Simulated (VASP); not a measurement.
# TaN (C222_1) in VASP: single point with PBE

Aim: the single point of TaN with PBE.

Everything below comes from runs of VASP 6.6.1. Logs are shortened: lines on timing, memory, paths and dates and some standing lists are left out, and cuts for length are marked.

### 1 The cell of the first run

Symmetry: C222_1, No. 20, orthorhombic system. Conventional cell: a = 2.917 Å, b = 5.052 Å, c = 5.914 Å, α = 90.00°, β = 90.00°, γ = 90.00°. Ta (site symmetry 2) has 6 N at 2.15 to 2.34 Å within 2.8 Å. N (site symmetry 2) has 6 Ta at 2.15 to 2.34 Å within 2.8 Å.

### 2 Single point, PBE (atoms displaced along a vibrational mode)

The input, INCAR:

```
SYSTEM = TaN
ALGO = Fast
EDIFF = 1E-7
ENCUT = 520
GGA = PE
ISIF = 2
ISMEAR = 0
LASPH = .TRUE.
LCHARG = .FALSE.
LREAL = .FALSE.
LWAVE = .FALSE.
NBANDS = 24
NELM = 60
PREC = Accurate
SIGMA = 0.15
```

The input, KPOINTS:

```
k-points
0
G
  15 15 8
  0 0 0
```

The input, POSCAR:

```
TaN
1.0
    2.9168996769      0.0000000000      0.0000000000
   -1.4584498385      2.5261092205      0.0000000000
    0.0000000000      0.0000000000      5.9142266377
Ta N
2 2
Direct
   -0.0514244632      0.0000000000      0.0000000000
    0.0514244632      0.0000000000      0.5000000000
    0.3333333333      0.6666666667      0.2500000000
    0.6666666667      0.3333333333      0.7500000000
```

Potentials or basis: VASP PAW PBE potentials, release 64 (Ta_pv, N).

Run with:

```bash
> cat potpaw_PBE.64/Ta_pv/POTCAR potpaw_PBE.64/N/POTCAR > POTCAR
> mpirun -np 1 vasp_std > vasp.out
```

OUTCAR:

```text
SYSTEM = TaN
   EDIFF = 1E-7
   ENCUT = 520
   GGA = PE
   ISIF = 2
   ISMEAR = 0
   LASPH = .TRUE.
   LREAL = .FALSE.
   NELM = 60
   PREC = Accurate

 ion  position               nearest neighbor table
   1  0.949  0.000  0.000-   4 2.15   3 2.15   3 2.25   4 2.25   3 2.34   4 2.34   2 2.97   2 2.97

   2  0.051  0.000  0.500-   3 2.15   4 2.15   4 2.25   3 2.25   4 2.34   3 2.34   1 2.97   1 2.97

   3  0.333  0.667  0.250-   2 2.15   1 2.15   1 2.25   2 2.25   1 2.34   2 2.34
   4  0.667  0.333  0.750-   1 2.15   2 2.15   2 2.25   1 2.25   2 2.34   1 2.34

  LATTYP: Found a hexagonal cell.
 ALAT       =     2.9168996769
 C/A-ratio  =     2.0275728660

  Lattice vectors:

 A1 = (   2.9168996769,   0.0000000000,   0.0000000000)
 A2 = (  -1.4584498385,   2.5261092205,   0.0000000000)
 A3 = (   0.0000000000,   0.0000000000,   5.9142266377)

Analysis of symmetry for initial positions (statically):
=====================================================================
 Subroutine PRICEL returns:
 Original cell was already a primitive cell.

 Routine SETGRP: Setting up the symmetry group for a
 hexagonal supercell.

 Subroutine GETGRP returns: Found  4 space group operations
 (whereof  2 operations were pure point group operations)
 out of a pool of 24 trial point group operations.

The static configuration has the point symmetry C_2 .
 The point group associated with its full space group is D_2 .

Analysis of symmetry for dynamics (positions and initial velocities):
=====================================================================
 Subroutine PRICEL returns:
 Original cell was already a primitive cell.

 Routine SETGRP: Setting up the symmetry group for a
 hexagonal supercell.

 Subroutine GETGRP returns: Found  4 space group operations
 (whereof  2 operations were pure point group operations)
 out of a pool of 24 trial point group operations.

The dynamic configuration has the point symmetry C_2 .
 The point group associated with its full space group is D_2 .

 Subroutine INISYM returns: Found  4 space group operations
 (whereof  2 operations are pure point group operations),
 and found     1 'primitive' translations

----------------------------------------------------------------------------------------

                                     Primitive cell

  volume of cell :      43.5784

  direct lattice vectors                    reciprocal lattice vectors
     2.916899677  0.000000000  0.000000000     0.342829754  0.197932851  0.000000000
    -1.458449838  2.526109220  0.000000000     0.000000000  0.395865702  0.000000000
     0.000000000  0.000000000  5.914226638     0.000000000  0.000000000  0.169083815

  length of vectors
     2.916899677  2.916899677  5.914226638     0.395865702  0.395865702  0.169083815

  position of ions in fractional coordinates (direct lattice)
     0.948575537  0.000000000  0.000000000
     0.051424463  0.000000000  0.500000000
     0.333333333  0.666666667  0.250000000
     0.666666667  0.333333333  0.750000000

  ion indices of the primitive-cell ions
   primitive index   ion index
                 1           1
                 2           2
                 3           3
                 4           4

----------------------------------------------------------------------------------------

 KPOINTS: k-points

Automatic generation of k-mesh.
 Grid dimensions read from file:
 generate k-points for:   15   15    8

 Generating k-lattice:

  Cartesian coordinates                     Fractional coordinates (reciprocal lattice)
     0.022855317  0.013195523  0.000000000     0.066666667  0.000000000  0.000000000
     0.000000000  0.026391047  0.000000000     0.000000000  0.066666667  0.000000000
     0.000000000  0.000000000  0.021135477     0.000000000  0.000000000  0.125000000

  Length of vectors
     0.026391047  0.026391047  0.021135477

  Shift w.r.t. Gamma in fractional coordinates (k-lattice)
     0.000000000  0.000000000  0.000000000

 Subroutine IBZKPT returns following result:
 ===========================================

 Found    320 irreducible k-points:

 Following reciprocal coordinates:
            Coordinates               Weight
  0.000000  0.000000  0.000000      1.000000
  0.066667 -0.000000  0.000000      4.000000
  0.000000  0.066667  0.000000      2.000000
  0.133333 -0.000000  0.000000      4.000000
  0.000000  0.133333  0.000000      2.000000
  0.200000  0.000000  0.000000      4.000000
[... 16 lines left out ...]
 -0.266667  0.200000  0.000000      4.000000
  0.266667  0.066667  0.000000      4.000000
 [... further k-points ...]
   k-points           NKPTS =    320   k-points in BZ     NKDIM =    320   number of bands    NBANDS=     24
   number of dos      NEDOS =    301   number of ions     NIONS =      4
   total plane-waves  NPLWV =  27648
   dimension x,y,z NGX =    24 NGY =   24 NGZ =   48
   dimension x,y,z NGXF=    48 NGYF=   48 NGZF=   96
   ions per type =               2   2
   NGX,Y,Z   is equivalent  to a cutoff of  13.68, 13.68, 13.49 a.u.
   NGXF,Y,Z  is equivalent  to a cutoff of  27.36, 27.36, 26.99 a.u.
 SYSTEM =  TaN
   PREC   = accura    normal or accurate (medium, high low for compatibility)
   ISTART =      0    job   : 0-new  1-cont  2-samecut
   ICHARG =      2    charge: 1-file 2-atom 10-const
   ISPIN  =      1    spin polarized calculation?
   LNONCOLLINEAR =      F non collinear calculations
   LSORBIT =      F    spin-orbit coupling
   LASPH  =      T    aspherical Exc in radial PAW
   ENCUT  =  520.0 eV  38.22 Ry    6.18 a.u.   5.42  5.42 11.00*2*pi/ulx,y,z
   NELM   =     60;   NELMIN=  2; NELMDL= -5     # of ELM steps
   EDIFF  = 0.1E-06   stopping-criterion for ELM
   LREAL  =      F    real-space projection
   EDIFFG = 0.1E-05   stopping-criterion for IOM
   NSW    =      0    number of steps for IOM
   IBRION =     -1    ionic relax: 0-MD 1-quasi-New 2-CG
   NFREE  =      0    steps in history (QN), initial steepest desc. (CG)
   ISIF   =      2    stress and relaxation
   ISYM   =      2    0-nonsym 1-usesym 2-fastsym
   POTIM  = 0.5000    time-step for ionic-motion
   TEBEG  =    0.0;   TEEND  =   0.0 temperature during run
   PSTRESS=    0.0 pullay stress
   NELECT =      32.0000    total number of electrons
   NUPDOWN=      -1.0000    fix difference up-down
   EMIN   =  10.00;   EMAX   =-10.00  energy-range for DOS
   EFERMI =   0.00;   METHOD = LEGACY
   ISMEAR =     0;   SIGMA  =   0.15  broadening in eV -4-tet -1-fermi 0-gaus
   EFERMI_NEDOS =   21; number of points for ismear=-14 and -15
   IALGO  =     68    algorithm
   IMIX   =      4    mixing-type and parameters
     AMIX     =   0.40;   BMIX     =  1.00
     AMIX_MAG =   1.60;   BMIX_MAG =  1.00
  volume/ion in A,a.u.               =      10.89        73.52
  Fermi-wavevector in a.u.,A,eV,Ry     =   1.476956  2.791043 29.679746  2.181400
  Thomas-Fermi vector in A             =   2.591419
   LORBIT       =      0    0 simple, 1 ext, 2 COOP (PROOUT), +10 PAW based schemes
   GGA     = PE    functional components
   LHFCALC =     F    Hartree Fock is set to
   AEXX    =    0.0000 exact exchange contribution
   IVDW    =     0    specifies the selected vdW correction
   LEPSILON=     F    determine dielectric tensor
   LRPA    =     F    only Hartree local field effects (RPA)
 non-spin polarized calculation
 RMM-DIIS sequential band-by-band and
 Gauss-broadening in eV      SIGMA  =   0.15
  energy-cutoff  :      520.00
  volume of cell :       43.58
 maximum number of plane-waves:      1221
 NGX is ok and might be reduce to    24

 number of electron      32.0000000 magnetization

 Free energy of the ion-electron system (eV)
  ---------------------------------------------------
  ext. energy  EPLUGINS =         0.00000000
  ---------------------------------------------------
  free energy    TOTEN  =       -43.73579296 eV

  energy without entropy =      -43.72141165  energy(sigma->0) =      -43.72860231

 E-fermi :   8.1845     XC(G=0): -13.2804

 val. band max:        8.1842964871   @ k =   0.0000   0.0000   0.1250
 cond. band min:       8.1887524977   @ k =   0.0667   0.0667   0.0000
 fundamental gap:      0.0044560106
 Fermi energy:         8.1845426599

 k-point     1 :       0.0000    0.0000    0.0000
  band No.  band energies     occupation
      1     -27.4306      2.00000
      2     -26.7069      2.00000
      3     -26.4338      2.00000
      4     -26.4261      2.00000
      5     -26.3863      2.00000
      6     -26.3702      2.00000
[... 16 lines left out ...]
     23      12.3415      0.00000
     24      14.0098      0.00000

 k-point     2 :       0.0667   -0.0000    0.0000
  band No.  band energies     occupation
      1     -27.4190      2.00000
      2     -26.7005      2.00000
      3     -26.4833      2.00000
      4     -26.4387      2.00000
      5     -26.4297      2.00000
      6     -26.3833      2.00000
[... 16 lines left out ...]
     23      12.3333      0.00000
     24      13.8666      0.00000

 k-point     3 :       0.0000    0.0667    0.0000
  band No.  band energies     occupation
      1     -27.4192      2.00000
      2     -26.7003      2.00000
      3     -26.4773      2.00000
      4     -26.4447      2.00000
      5     -26.4169      2.00000
      6     -26.3965      2.00000
[... 16 lines left out ...]
     23      12.3643      0.00000
     24      13.9331      0.00000

 k-point     4 :       0.1333   -0.0000    0.0000
  band No.  band energies     occupation
      1     -27.3860      2.00000
      2     -26.6828      2.00000
      3     -26.6251      2.00000
      4     -26.5586      2.00000
      5     -26.4697      2.00000
      6     -26.4127      2.00000
[... 16 lines left out ...]
     23      12.5821      0.00000
     24      13.7152      0.00000

 k-point     5 :       0.0000    0.1333    0.0000
  band No.  band energies     occupation
      1     -27.3868      2.00000
      2     -26.6818      2.00000
      3     -26.6193      2.00000
      4     -26.5470      2.00000
      5     -26.4752      2.00000
      6     -26.4255      2.00000
[... 16 lines left out ...]
     23      12.5655      0.00000
     24      13.6655      0.00000

 k-point     6 :       0.2000    0.0000    0.0000
  band No.  band energies     occupation
      1     -27.3369      2.00000
      2     -26.8284      2.00000
      3     -26.7455      2.00000
      4     -26.6561      2.00000
      5     -26.5147      2.00000
      6     -26.4547      2.00000
[... 16 lines left out ...]
     23      13.0183      0.00000
     24      14.1230      0.00000
[... 379 lines left out ...]
 k-point    21 :       0.2000    0.0667    0.0000
  band No.  band energies     occupation
      1     -27.3031      2.00000
      2     -26.9521      2.00000
      3     -26.8595      2.00000
      4     -26.6372      2.00000
      5     -26.5597      2.00000
      6     -26.4977      2.00000
[... 16 lines left out ...]
     23      13.4725      0.00000
     24      14.2147      0.00000

 k-point    22 :      -0.0667    0.2667    0.0000
  band No.  band energies     occupation
      1     -27.3049      2.00000
      2     -26.9482      2.00000
      3     -26.8523      2.00000
      4     -26.6348      2.00000
      5     -26.5628      2.00000
      6     -26.5074      2.00000
[... 16 lines left out ...]
     23      13.4500      0.00000
     24      14.0854      0.00000

 k-point    23 :      -0.2667    0.2000    0.0000
  band No.  band energies     occupation
      1     -27.3021      2.00000
      2     -26.9551      2.00000
      3     -26.8632      2.00000
      4     -26.6387      2.00000
      5     -26.5564      2.00000
      6     -26.4932      2.00000
[... 16 lines left out ...]
     23      13.4125      0.00000
     24      14.1517      0.00000

 k-point    24 :       0.2667    0.0667    0.0000
  band No.  band energies     occupation
      1     -27.2480      2.00000
      2     -27.1615      2.00000
      3     -27.0561      2.00000
      4     -26.6153      2.00000
      5     -26.6079      2.00000
      6     -26.5484      2.00000
[... 16 lines left out ...]
     23      14.1509      0.00000
     24      14.7589      0.00000

 [... further k-points ...]

------------------------ aborting loop because EDIFF is reached ----------------------------------------

  FORCE on cell =-STRESS in cart. coord.  units (eV):
  Direction    XX          YY          ZZ          XY          YZ          ZX
  --------------------------------------------------------------------------------------
  -------------------------------------------------------------------------------------
  Total        1.1044888      0.6240278      1.6804883     -0.0000000      0.0000000      0.0000000
  in kB       40.6069441     22.9426166     61.7837813     -0.0000000      0.0000000      0.0000000
  external PRESSURE =      41.7777807 kB  Pullay stress =       0.0000000 kB

 VOLUME and BASIS-vectors are now :
 -----------------------------------------------------------------------------
  energy-cutoff  :      520.00
  volume of cell :       43.58
      direct lattice vectors                 reciprocal lattice vectors
     2.916899677  0.000000000  0.000000000     0.342829754  0.197932851  0.000000000
    -1.458449838  2.526109220  0.000000000     0.000000000  0.395865702  0.000000000
     0.000000000  0.000000000  5.914226638     0.000000000  0.000000000  0.169083815

 POSITION                                       TOTAL-FORCE (eV/Angst)
 -----------------------------------------------------------------------------------
      2.76690      0.00000      0.00000         1.913545     -0.000000      0.000000
      0.15000      0.00000      2.95711        -1.913545     -0.000000      0.000000
     -0.00000      1.68407      1.47856         0.000000     -0.119248      0.000000
      1.45845      0.84204      4.43567        -0.000000      0.119248      0.000000
 -----------------------------------------------------------------------------------
    total drift:                                0.000000     -0.000000      0.000000

  FREE ENERGIE OF THE ION-ELECTRON SYSTEM (eV)
  ---------------------------------------------------
  free  energy   TOTEN  =       -43.7357929585 eV

  energy  without entropy=      -43.7214116531  energy(sigma->0) =      -43.72860231
```

It took 9.7 min on 1 thread of Oxide Virtual Turin-like, shared host; peak memory 0.36 GiB.

What came out:

```
Free energy            : -43.7358 eV
Pressure               : 4.2 GPa
Largest force          : 1.914 eV/Å
Band gap on the k mesh : zero (bands 16 and 17 overlap by 0.76 eV)
```

Forces in eV/Å, atoms in the order of the input:
```
Ta   1.914  0.000  0.000
Ta  -1.914  0.000  0.000
N    0.000 -0.119  0.000
N    0.000  0.119  0.000
```

Caveat: the cell differs from its parent crystal (atoms displaced along a vibrational mode); the cell stands under pressure; spin-orbit coupling is left out, which moves the levels of the heavy elements; forces of over 1 eV/Å act on the atoms, so gaps and moduli don't describe the material at rest.
